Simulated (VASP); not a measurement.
# H3W12C13 in VASP: single point with PBE+D3(BJ)

Aim: the single point of H3W12C13 with PBE+D3(BJ).

All numbers are computed with VASP 6.6.1; they aren't measurements. Logs are shortened: lines on timing, memory, paths and dates and some standing lists are left out, and cuts for length are marked.

### Step 1. The cell of the first run

The cell holds a slab with vacuum, 28 atoms: a = 5.665 Å, b = 5.804 Å, c = 25.237 Å, α = 90.00°, β = 90.00°, γ = 90.00°.

### Step 2. Single point, PBE+D3(BJ)

File INCAR:

```
PREC = Accurate
ENCUT = 520
EDIFF = 1E-7
ISMEAR = 0
SIGMA = 0.1
LREAL = Auto
LASPH = T
NELM = 60
ALGO = Normal
ISIF = 2
LWAVE = F
LCHARG = F
LDIPOL = T
IDIPOL = 3
DIPOL = 0.5 0.5 0.482
GGA = PE
IVDW = 12
NBANDS = 132
KPAR = 4
```

File KPOINTS:

```
Automatic mesh
0
Gamma
  5 5 1
```

File POSCAR:

```
H3W12C13
1.0
    5.6653313018      0.0000000000      0.0000000000
    0.0000000000      5.8038113749      0.0000000000
    0.0000000000      0.0000000000     25.2367580606
C W H
13 12 3
Direct
    0.2500000000      0.0000000000      0.3368102979
    0.2500000000      0.5000000000      0.3368102979
    0.7500000000      0.0000000000      0.3368102979
    0.7500000000      0.5000000000      0.3368102979
    0.2500000000      0.7500000000      0.4363921871
    0.2500000000      0.2500000000      0.4363921871
    0.7500000000      0.7500000000      0.4363921871
    0.7500000000      0.2500000000      0.4363921871
    0.2498602228      0.4998618838      0.5375789151
    0.2499996931      0.0020462543      0.5370026290
    0.7498989257      0.5006013866      0.5368159798
    0.7498645515      0.0023487344      0.5362953484
    0.2432931080      0.2521172478      0.6406413628
    0.0000000000      0.7500000000      0.3700042610
    0.0000000000      0.2500000000      0.3700042610
    0.5000000000      0.7500000000      0.3700042610
    0.5000000000      0.2500000000      0.3700042610
   -0.0000014375      0.4993298381      0.4700307675
   -0.0000645780      0.0008948416      0.4698270464
    0.4999774132      0.4992866523      0.4700787587
    0.5001262173      0.0008250100      0.4697834297
   -0.0029124011      0.2500992674      0.5687883150
    0.0000688417      0.7517446894      0.5664986261
    0.5027278520      0.2500357279      0.5686942943
    0.5000945813      0.7516049734      0.5665603698
    0.1104808343      0.3770620277      0.6559194294
    0.2352760233      0.0927945516      0.6639048944
    0.4116900890      0.3448354481      0.6514493687
```

Potentials or basis: VASP PAW PBE potentials, release 64 (C, W_sv, H).

Command:

```
cat potpaw_PBE.64/C/POTCAR potpaw_PBE.64/W_sv/POTCAR potpaw_PBE.64/H/POTCAR > POTCAR
mpirun -np 4 vasp_std > vasp.out
```

OUTCAR:

```text
PREC = Accurate
   ENCUT = 520
   EDIFF = 1E-7
   ISMEAR = 0
   LREAL = Auto
   LASPH = T
   NELM = 60
   ISIF = 2
   GGA = PE
   IVDW = 12
 IVDW          = 12

 ion  position               nearest neighbor table
   1  0.250  0.000  0.337-  14 2.19  15 2.19  16 2.19  17 2.19
   2  0.250  0.500  0.337-  14 2.19  15 2.19  16 2.19  17 2.19
   3  0.750  0.000  0.337-  14 2.19  15 2.19  16 2.19  17 2.19
   4  0.750  0.500  0.337-  14 2.19  15 2.19  16 2.19  17 2.19
   5  0.250  0.750  0.436-  14 2.19  16 2.19  21 2.20  19 2.20  18 2.20  20 2.20
   6  0.250  0.250  0.436-  19 2.19  21 2.19  15 2.19  17 2.19  18 2.20  20 2.20
   7  0.750  0.750  0.436-  14 2.19  16 2.19  21 2.20  19 2.20  18 2.20  20 2.20
   8  0.750  0.250  0.436-  21 2.19  19 2.19  15 2.19  17 2.19  18 2.20  20 2.20
   9  0.250  0.500  0.538-  23 2.16  25 2.16  24 2.18  22 2.18  20 2.22  18 2.22
  10  0.250  0.002  0.537-  23 2.16  25 2.16  24 2.18  22 2.18  19 2.21  21 2.21
  11  0.750  0.501  0.537-  25 2.17  23 2.17  24 2.17  22 2.17  20 2.20  18 2.20
  12  0.750  0.002  0.536-  24 2.17  22 2.17  25 2.17  23 2.17  21 2.20  19 2.20
  13  0.243  0.252  0.641-  27 1.10  26 1.11  28 1.13  22 2.29  24 2.34
  14  0.000  0.750  0.370-   5 2.19   7 2.19   3 2.19   4 2.19   1 2.19   2 2.19  16 2.83  16 2.83
                            15 2.90  15 2.90  19 2.91  18 2.91
  15  0.000  0.250  0.370-   6 2.19   8 2.19   3 2.19   4 2.19   1 2.19   2 2.19  17 2.83  17 2.83
                            14 2.90  14 2.90  19 2.90  18 2.91
  16  0.500  0.750  0.370-   5 2.19   7 2.19   3 2.19   4 2.19   1 2.19   2 2.19  14 2.83  14 2.83
                            17 2.90  17 2.90  21 2.91  20 2.91
  17  0.500  0.250  0.370-   6 2.19   8 2.19   3 2.19   4 2.19   1 2.19   2 2.19  15 2.83  15 2.83
                            16 2.90  16 2.90  21 2.90  20 2.91
  18  1.000  0.499  0.470-   8 2.20   6 2.20   7 2.20   5 2.20  11 2.20   9 2.22  20 2.83  20 2.83
                            23 2.84  22 2.88  19 2.89  15 2.91  19 2.91  14 2.91
  19  1.000  0.001  0.470-   8 2.19   6 2.19  12 2.20   7 2.20   5 2.20  10 2.21  21 2.83  21 2.83
                            23 2.84  22 2.89  18 2.89  15 2.90  14 2.91  18 2.91
  20  0.500  0.499  0.470-   6 2.20   8 2.20  11 2.20   5 2.20   7 2.20   9 2.22  18 2.83  18 2.83
                            25 2.84  24 2.88  21 2.89  17 2.91  21 2.91  16 2.91
  21  0.500  0.001  0.470-   8 2.19   6 2.19  12 2.20   7 2.20   5 2.20  10 2.21  19 2.83  19 2.83
                            25 2.84  24 2.88  20 2.89  17 2.90  16 2.91  20 2.91
  22  0.997  0.250  0.569-  12 2.17  11 2.17  10 2.18   9 2.18  13 2.29  24 2.80  24 2.86  18 2.88
                            19 2.89  23 2.89  23 2.91
  23  0.000  0.752  0.566-  10 2.16   9 2.16  11 2.17  12 2.17  25 2.83  25 2.83  19 2.84  18 2.84
                            22 2.89  22 2.91
  24  0.503  0.250  0.569-  12 2.17  11 2.17  10 2.18   9 2.18  13 2.34  22 2.80  22 2.86  20 2.88
                            21 2.88  25 2.89  25 2.91
  25  0.500  0.752  0.567-  10 2.16   9 2.16  11 2.17  12 2.17  23 2.83  23 2.83  21 2.84  20 2.84
                            24 2.89  24 2.91
  26  0.110  0.377  0.656-  13 1.11
  27  0.235  0.093  0.664-  13 1.10
  28  0.412  0.345  0.651-  13 1.13

  LATTYP: Found a simple orthorhombic cell.
 ALAT       =     5.6653313018
[... 200 lines left out ...]
   GGA     = PE    functional components
   LHFCALC =     F    Hartree Fock is set to
   AEXX    =    0.0000 exact exchange contribution
   IVDW    =    12    specifies the selected vdW correction
   LEPSILON=     F    determine dielectric tensor
   LRPA    =     F    only Hartree local field effects (RPA)
 non-spin polarized calculation
 Gauss-broadening in eV      SIGMA  =   0.10
  energy-cutoff  :      520.00
  volume of cell :      829.80
 maximum number of plane-waves:     22380
 NGX is ok and might be reduce to    42

 dipolmoment           0.000000      0.000000      0.825456 electrons x Angstroem

 number of electron     223.0000003 magnetization

 dipolmoment           0.000000      0.000000     -0.310718 electrons x Angstroem

 Free energy of the ion-electron system (eV)
  ---------------------------------------------------
  ext. energy  EPLUGINS =         0.00000000
  ---------------------------------------------------
  free energy    TOTEN  =      -273.97710816 eV

  energy without entropy =     -273.88759618  energy(sigma->0) =     -273.93235217

 E-fermi :   0.0390     XC(G=0):  -5.1633

 val. band max:        0.0382614928   @ k =   0.2000   0.4000   0.0000
 cond. band min:       0.0426542460   @ k =   0.2000  -0.4000   0.0000
 fundamental gap:      0.0043927532
 Fermi energy:         0.0390383198

 k-point     1 :       0.0000    0.0000    0.0000
  band No.  band energies     occupation
      1     -73.9944      2.00000
      2     -73.9762      2.00000
      3     -73.9537      2.00000
      4     -73.9431      2.00000
      5     -73.9355      2.00000
      6     -73.9276      2.00000
[... 1627 lines left out ...]
    122       2.5293      0.00000
    123       2.5817      0.00000
 [bands above 123 left out]

------------------------ aborting loop because EDIFF is reached ----------------------------------------

 vacuum level on the upper side and lower side of the slab       (xc-potential included)        -0.844         0.829

 Edisp (eV)   -8.09311

 E8    (eV) :    -3.7888

  FORCE on cell =-STRESS in cart. coord.  units (eV):
  Direction    XX          YY          ZZ          XY          YZ          ZX
  --------------------------------------------------------------------------------------
  -------------------------------------------------------------------------------------
  Total     -13.65223   -10.30513    -7.48300     0.07159    -0.00096    -0.01865
  in kB     -26.35980   -19.89719   -14.44821     0.13823    -0.00186    -0.03601
  external pressure =      -20.24 kB  Pullay stress =        0.00 kB

 VOLUME and BASIS-vectors are now :
 -----------------------------------------------------------------------------
  energy-cutoff  :      520.00
  volume of cell :      829.80
      direct lattice vectors                 reciprocal lattice vectors
     5.665331302  0.000000000  0.000000000     0.176512184  0.000000000  0.000000000
     0.000000000  5.803811375  0.000000000     0.000000000  0.172300569  0.000000000
     0.000000000  0.000000000 25.236758061     0.000000000  0.000000000  0.039624741

 POSITION                                       TOTAL-FORCE (eV/Angst)
 -----------------------------------------------------------------------------------
      1.41633      0.00000      8.50000        -0.000349     -0.000429      2.462782
      1.41633      2.90191      8.50000         0.000923     -0.009925      2.472471
      4.24900      0.00000      8.50000        -0.001029     -0.016705      2.457047
      4.24900      2.90191      8.50000        -0.002160      0.005922      2.462194
      1.41633      4.35286     11.01312         0.006308     -0.050150     -0.017629
      1.41633      1.45095     11.01312        -0.011857      0.031679     -0.006409
[... 20 lines left out ...]
      1.33292      0.53856     16.75481        -0.005388     -0.019462      0.009471
      2.33236      2.00136     16.44047         0.005367      0.008777      0.001893
 -----------------------------------------------------------------------------------
    total drift:                               -0.000039      0.006637      0.003416

  FREE ENERGIE OF THE ION-ELECTRON SYSTEM (eV)
  ---------------------------------------------------
  free  energy   TOTEN  =      -282.0702155600 eV

  energy  without entropy=     -281.9807035713  energy(sigma->0) =     -282.02545957

 vacuum level on the upper side and lower side of the slab         4.215         5.919
```

It took 19 min on 4 MPI ranks of Intel Xeon Platinum 8559C (Emerald Rapids), shared host; peak memory 1.4 GiB.

Results:

| Item | Value |
| --- | --- |
| Free energy | -282.0702 eV |
| Largest force | 2.489 eV/Å |
| Band gap on the k mesh | zero (an odd number of electrons rules out a gap without spin polarisation) |
| Dispersion energy per atom | -0.289 eV |

Forces in eV/Å, atoms in the order of the input:
```
C    0.000  0.000  2.463
C    0.001 -0.010  2.472
C   -0.001 -0.017  2.457
C   -0.002  0.006  2.462
C    0.006 -0.050 -0.018
C   -0.012  0.032 -0.006
C   -0.012 -0.033 -0.054
C    0.018  0.055 -0.125
C   -0.004 -0.003  0.003
C   -0.003  0.001  0.011
C    0.002  0.000  0.004
C    0.003  0.003  0.003
C    0.012  0.006  0.025
W   -0.013  0.007 -2.488
W   -0.010 -0.002 -2.471
W    0.023  0.011 -2.485
W    0.007  0.000 -2.488
W   -0.010 -0.001  0.012
W   -0.016  0.001  0.013
W    0.008  0.001  0.009
W    0.015  0.001  0.011
W   -0.007  0.001  0.033
W   -0.003 -0.004  0.051
W    0.009  0.001  0.033
W    0.002 -0.004  0.056
H   -0.012  0.010  0.006
H   -0.005 -0.019  0.009
H    0.005  0.009  0.002
```

Levels at points of the mesh, in eV from the Fermi level:
```
           k point  band 110  band 111  band 112  band 113  band 114  band 115
(0.00, 0.00, 0.00)      0.10      0.38      0.44      0.51      0.66      0.85
```

Caveat: spin-orbit coupling is left out, which moves the levels of the heavy elements; an odd number of electrons without spin polarisation forces a metal; a magnetic or distorted state may lie lower.
